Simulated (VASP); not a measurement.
# GaTc (P-6m2) in VASP: notebook, part 3 of 3

VASP 6.6.1.

### 4 Single point, LDA

INCAR reads:

```
SYSTEM = GaTc
  PREC = Accurate
  ENCUT = 520
  EDIFF = 1E-6
  ISMEAR = -1
  SIGMA = 0.1
  LREAL = .FALSE.
  LASPH = .TRUE.
  NELM = 80
  ALGO = Normal
  ISIF = 2
  LWAVE = .FALSE.
  LCHARG = .FALSE.
  NBANDS = 20
```

KPOINTS reads:

```
Automatic mesh
0
G
  14 14 9
  0 0 0
```

POSCAR reads:

```
GaTc
1.0
    2.8112221667      0.0000000000      0.0000000000
   -1.4056110833      2.4345897667      0.0000000000
    0.0000000000      0.0000000000      4.2156444700
Ga Tc
1 1
Direct
    0.6666666667      0.3333333333      0.5000000000
    0.3333333333      0.6666666667      0.0000000000
```

Potentials or basis: VASP PAW LDA potentials, release 64 (Ga_d, Tc_pv).

On the command line:

```
> cat potpaw_LDA.64/Ga_d/POTCAR potpaw_LDA.64/Tc_pv/POTCAR > POTCAR
> mpirun -np 1 vasp_std > vasp.out
```

OUTCAR:

```text
SYSTEM = GaTc
   PREC = Accurate
   ENCUT = 520
   EDIFF = 1E-6
   ISMEAR = -1
   LREAL = .FALSE.
   LASPH = .TRUE.
   NELM = 80
   ISIF = 2

 ion  position               nearest neighbor table
   1  0.667  0.333  0.500-   2 2.66   2 2.66   2 2.66   2 2.66   2 2.66   2 2.66
   2  0.333  0.667  0.000-   1 2.66   1 2.66   1 2.66   1 2.66   1 2.66   1 2.66

  LATTYP: Found a hexagonal cell.
 ALAT       =     2.8112221667
 C/A-ratio  =     1.4995771305

  Lattice vectors:

 A1 = (   2.8112221667,   0.0000000000,   0.0000000000)
 A2 = (  -1.4056110833,   2.4345897667,   0.0000000000)
 A3 = (   0.0000000000,   0.0000000000,   4.2156444700)

Analysis of symmetry for initial positions (statically):
=====================================================================
 Subroutine PRICEL returns:
 Original cell was already a primitive cell.

 Routine SETGRP: Setting up the symmetry group for a
 hexagonal supercell.

 Subroutine GETGRP returns: Found 12 space group operations
 (whereof 12 operations were pure point group operations)
 out of a pool of 24 trial point group operations.

The static configuration has the point symmetry D_3h.

Analysis of symmetry for dynamics (positions and initial velocities):
=====================================================================
 Subroutine PRICEL returns:
 Original cell was already a primitive cell.

 Routine SETGRP: Setting up the symmetry group for a
 hexagonal supercell.

 Subroutine GETGRP returns: Found 12 space group operations
 (whereof 12 operations were pure point group operations)
 out of a pool of 24 trial point group operations.

The dynamic configuration has the point symmetry D_3h.

 Subroutine INISYM returns: Found 12 space group operations
 (whereof 12 operations are pure point group operations),
 and found     1 'primitive' translations

----------------------------------------------------------------------------------------

                                     Primitive cell

  volume of cell :      28.8526

  direct lattice vectors                    reciprocal lattice vectors
     2.811222167  0.000000000  0.000000000     0.355717172  0.205373409  0.000000000
    -1.405611083  2.434589767  0.000000000     0.000000000  0.410746818  0.000000000
     0.000000000  0.000000000  4.215644470     0.000000000  0.000000000  0.237211655

  length of vectors
     2.811222167  2.811222127  4.215644470     0.410746812  0.410746818  0.237211655

  position of ions in fractional coordinates (direct lattice)
     0.666666667  0.333333333  0.500000000
     0.333333333  0.666666667  0.000000000

  ion indices of the primitive-cell ions
   primitive index   ion index
                 1           1
                 2           2

----------------------------------------------------------------------------------------

 KPOINTS: Automatic mesh

Automatic generation of k-mesh.
 Grid dimensions read from file:
 generate k-points for:   14   14    9

 Generating k-lattice:

  Cartesian coordinates                     Fractional coordinates (reciprocal lattice)
     0.025408369  0.014669529  0.000000000     0.071428571 -0.000000000  0.000000000
     0.000000000  0.029339058  0.000000000     0.000000000  0.071428571  0.000000000
     0.000000000  0.000000000  0.026356851     0.000000000  0.000000000  0.111111111

  Length of vectors
     0.029339058  0.029339058  0.026356851

  Shift w.r.t. Gamma in fractional coordinates (k-lattice)
     0.000000000  0.000000000  0.000000000

 Subroutine IBZKPT returns following result:
 ===========================================

 Found    120 irreducible k-points:

 Following reciprocal coordinates:
            Coordinates               Weight
  0.000000  0.000000  0.000000      1.000000
  0.071429  0.000000  0.000000      6.000000
  0.142857  0.000000  0.000000      6.000000
  0.214286  0.000000  0.000000      6.000000
  0.285714  0.000000  0.000000      6.000000
  0.357143 -0.000000  0.000000      6.000000
[... 16 lines left out ...]
  0.285714  0.285714  0.000000      6.000000
  0.357143  0.285714  0.000000      6.000000
 [... further k-points ...]
   k-points           NKPTS =    120   k-points in BZ     NKDIM =    120   number of bands    NBANDS=     20
   number of dos      NEDOS =    301   number of ions     NIONS =      2
   total plane-waves  NPLWV =  18432
   dimension x,y,z NGX =    24 NGY =   24 NGZ =   32
   dimension x,y,z NGXF=    48 NGYF=   48 NGZF=   64
   ions per type =               1   1
   NGX,Y,Z   is equivalent  to a cutoff of  14.19, 14.19, 12.62 a.u.
   NGXF,Y,Z  is equivalent  to a cutoff of  28.39, 28.39, 25.24 a.u.
 SYSTEM =  GaTc
   PREC   = accura    normal or accurate (medium, high low for compatibility)
   ISTART =      0    job   : 0-new  1-cont  2-samecut
   ICHARG =      2    charge: 1-file 2-atom 10-const
   ISPIN  =      1    spin polarized calculation?
   LNONCOLLINEAR =      F non collinear calculations
   LSORBIT =      F    spin-orbit coupling
   LASPH  =      T    aspherical Exc in radial PAW
   ENCUT  =  520.0 eV  38.22 Ry    6.18 a.u.   5.23  5.23  7.84*2*pi/ulx,y,z
   NELM   =     80;   NELMIN=  2; NELMDL= -5     # of ELM steps
   EDIFF  = 0.1E-05   stopping-criterion for ELM
   LREAL  =      F    real-space projection
   EDIFFG = 0.1E-04   stopping-criterion for IOM
   NSW    =      0    number of steps for IOM
   IBRION =     -1    ionic relax: 0-MD 1-quasi-New 2-CG
   NFREE  =      0    steps in history (QN), initial steepest desc. (CG)
   ISIF   =      2    stress and relaxation
   ISYM   =      2    0-nonsym 1-usesym 2-fastsym
   POTIM  = 0.5000    time-step for ionic-motion
   TEBEG  =    0.0;   TEEND  =   0.0 temperature during run
   PSTRESS=    0.0 pullay stress
   NELECT =      26.0000    total number of electrons
   NUPDOWN=      -1.0000    fix difference up-down
   EMIN   =  10.00;   EMAX   =-10.00  energy-range for DOS
   EFERMI =   0.00;   METHOD = LEGACY
   ISMEAR =    -1;   SIGMA  =   0.10  broadening in eV -4-tet -1-fermi 0-gaus
   EFERMI_NEDOS =   21; number of points for ismear=-14 and -15
   IALGO  =     38    algorithm
   IMIX   =      4    mixing-type and parameters
     AMIX     =   0.40;   BMIX     =  1.00
     AMIX_MAG =   1.60;   BMIX_MAG =  1.00
  volume/ion in A,a.u.               =      14.43        97.35
  Fermi-wavevector in a.u.,A,eV,Ry     =   1.581264  2.988155 34.019938  2.500395
  Thomas-Fermi vector in A             =   2.681366
   LORBIT       =      0    0 simple, 1 ext, 2 COOP (PROOUT), +10 PAW based schemes
   GGA     = CA    functional components
   LHFCALC =     F    Hartree Fock is set to
   AEXX    =    0.0000 exact exchange contribution
   IVDW    =     0    specifies the selected vdW correction
   LEPSILON=     F    determine dielectric tensor
   LRPA    =     F    only Hartree local field effects (RPA)
 non-spin polarized calculation
  energy-cutoff  :      520.00
  volume of cell :       28.85
 maximum number of plane-waves:       790
 NGX is ok and might be reduce to    24
   NGX = 11   NGY = 11   NGZ = 15

 number of electron      25.9999997 magnetization

 Free energy of the ion-electron system (eV)
  ---------------------------------------------------
  ext. energy  EPLUGINS =         0.00000000
  ---------------------------------------------------
  free energy    TOTEN  =       -15.52972172 eV

  energy without entropy =      -15.47340166  energy(sigma->0) =      -15.50156169

 E-fermi :  10.0404     XC(G=0): -13.3849

 val. band max:       10.0264083268   @ k =   0.2143   0.0000   0.3333
 cond. band min:      10.0429515616   @ k =   0.3571  -0.0000   0.2222
 fundamental gap:      0.0165432349
 Fermi energy:        10.0404479769

 k-point     1 :       0.0000    0.0000    0.0000
  band No.  band energies     occupation
      1     -28.5889      2.00000
      2     -28.1537      2.00000
      3     -28.1537      2.00000
      4      -4.8728      2.00000
      5      -4.8395      2.00000
      6      -4.8395      2.00000
[... 12 lines left out ...]
     19      23.5513      0.00000
     20      26.8982      0.00000
[... 507 lines left out ...]
 k-point    24 :       0.3571    0.2857    0.0000
  band No.  band energies     occupation
      1     -28.7302      2.00000
      2     -28.6166      2.00000
      3     -28.4583      2.00000
      4      -4.8077      2.00000
      5      -4.7965      2.00000
      6      -4.7234      2.00000
[... 12 lines left out ...]
     19      20.9857      0.00000
     20      22.7007      0.00000

 [... further k-points ...]

------------------------ aborting loop because EDIFF is reached ----------------------------------------

  FORCE on cell =-STRESS in cart. coord.  units (eV):
  Direction    XX          YY          ZZ          XY          YZ          ZX
  --------------------------------------------------------------------------------------
  -------------------------------------------------------------------------------------
  Total       -0.8152594     -0.8152594     -2.3931592     -0.0000000     -0.0000000      0.0000000
  in kB      -45.2711446    -45.2711429   -132.8915097     -0.0000000     -0.0000000      0.0000000
  external PRESSURE =     -74.4779324 kB  Pullay stress =       0.0000000 kB

 VOLUME and BASIS-vectors are now :
 -----------------------------------------------------------------------------
  energy-cutoff  :      520.00
  volume of cell :       28.85
      direct lattice vectors                 reciprocal lattice vectors
     2.811222167  0.000000000  0.000000000     0.355717172  0.205373409  0.000000000
    -1.405611083  2.434589767  0.000000000     0.000000000  0.410746818  0.000000000
     0.000000000  0.000000000  4.215644470     0.000000000  0.000000000  0.237211655

 POSITION                                       TOTAL-FORCE (eV/Angst)
 -----------------------------------------------------------------------------------
      1.40561      0.81153      2.10782         0.000000      0.000000      0.000000
     -0.00000      1.62306      0.00000        -0.000000     -0.000000      0.000000
 -----------------------------------------------------------------------------------
    total drift:                                0.000000      0.000000      0.000000

  FREE ENERGIE OF THE ION-ELECTRON SYSTEM (eV)
  ---------------------------------------------------
  free  energy   TOTEN  =       -15.5297217213 eV

  energy  without entropy=      -15.4734016642  energy(sigma->0) =      -15.50156169
```

stdout:

```text
POSCAR found type information on POSCAR GaTc
 POSCAR found :  2 types and       2 ions
 scaLAPACK will be used
 LDA part: xc-table for (Slater(with rela. corr.)+CA(PZ))
 , standard interpolation
 POSCAR, INCAR and KPOINTS ok, starting setup
 FFT: planning ... GRIDC
 FFT: planning ... GRID_SOFT
 FFT: planning ... GRID
 WAVECAR not read
 entering main loop
```

Wall time 52 s (1 thread of AMD EPYC 7R43 (Zen 3), shared host); peak memory 0.15 GiB.

Results:

| Quantity | Value |
| --- | --- |
| Free energy | -15.5297 eV |
| Pressure | -7.4 GPa |
| Band gap on the k mesh | zero (bands 13 and 14 overlap by 0.89 eV) |

Stress tensor (GPa, compression positive):
```
 -4.53   0.00   0.00
  0.00  -4.53   0.00
  0.00   0.00 -13.29
```

Caveat: the stress differs along the axes, from -13 to -5 GPa.

### 5 Single point, LDA

INCAR reads:

```
ALGO     = Normal         # electronic algorithm
EDIFF    = 1E-7           # SCF threshold, eV
ENCUT    = 520            # plane-wave cutoff, eV
GGA      = CA             # functional
ISIF     = 2              # what is computed and relaxed
ISMEAR   = -1             # smearing method
LASPH    = True           # aspherical terms in the spheres
LCHARG   = True           # write CHGCAR
LELF     = True           # ELF
LREAL    = False          # projectors in reciprocal space
LVHAR    = True         
LWAVE    = False          # write WAVECAR
NBANDS   = 20             # bands
NELM     = 100            # most SCF steps
PREC     = Accurate       # precision mode
SIGMA    = 0.1            # smearing width, eV
```

KPOINTS reads:

```
k-points
0
Gamma
  14 14 9
```

POSCAR reads:

```
GaTc
1.0
    2.8588700000      0.0000000000      0.0000000000
   -1.4294350000      2.4758540000      0.0000000000
    0.0000000000      0.0000000000      4.0762940000
Ga Tc
1 1
Direct
    0.6666666667      0.3333333333      0.5000000000
    0.3333333333      0.6666666667      0.0000000000
```

On the command line:

```
> cat potpaw_LDA.64/Ga_d/POTCAR potpaw_LDA.64/Tc_pv/POTCAR > POTCAR
> mpirun -np 1 vasp_std > vasp.out
```

Run time: 56 s. Hardware: 1 thread of AMD EPYC 7R43 (Zen 3), shared host; peak memory 0.15 GiB.

The run converged. Its results:

| Item | Value |
| --- | --- |
| Free energy | -15.5542 eV |
| Pressure | -6.9 GPa |
| Band gap on the k mesh | zero (bands 13 and 14 overlap by 0.69 eV) |

Stress tensor (GPa, compression positive):
```
-7.05  0.00  0.00
 0.00 -7.05  0.00
 0.00  0.00 -6.55
```

Levels at points of the mesh, in eV from the Fermi level:
```
           k point  band 9  band 10  band 11  band 12  band 13  band 14  band 15  band 16  band 17  band 18
(0.00, 0.00, 0.00)  -10.89    -3.97    -1.26    -1.26    -0.91     0.79     0.79     6.40    12.58    12.58
(0.50, 0.00, 0.00)   -5.82    -4.22    -3.76    -3.17     0.11     2.50     3.91     6.23     6.66     6.94
```

Caveat: the cell stands under tension.

### 6 The runs side by side

| cell | gap on the mesh (eV) | pressure (GPa) |
| --- | --- | --- |
| a = 2.716, b = 2.716, c = 4.517 Å, angles 90.0, 90.0, 120.0°, 2 atoms | none | -6.3 |
| a = 2.764, b = 2.764, c = 4.362 Å, angles 90.0, 90.0, 120.0°, 2 atoms | none | -7.3 |
| a = 2.811, b = 2.811, c = 4.216 Å, angles 90.0, 90.0, 120.0°, 2 atoms | none | -7.4 |
| a = 2.859, b = 2.859, c = 4.076 Å, angles 90.0, 90.0, 120.0°, 2 atoms | none | -6.9 |

Alike in all rows: task single point; level LDA; potentials or basis VASP PAW LDA potentials, release 64 (Ga_d, Tc_pv); no spin polarisation; k mesh 14 × 14 × 9; cutoff (eV) 520; smearing fermi-dirac 0.1 eV.

Caveats: the stress differs along the axes, from -24 to 3 GPa (at least some runs); the stress differs along the axes, from -19 to -1 GPa (at least some runs); the stress differs along the axes, from -13 to -5 GPa (at least some runs); the cell stands under tension (at least some runs).

Absolute energies hang on the potentials; compare differences alone.
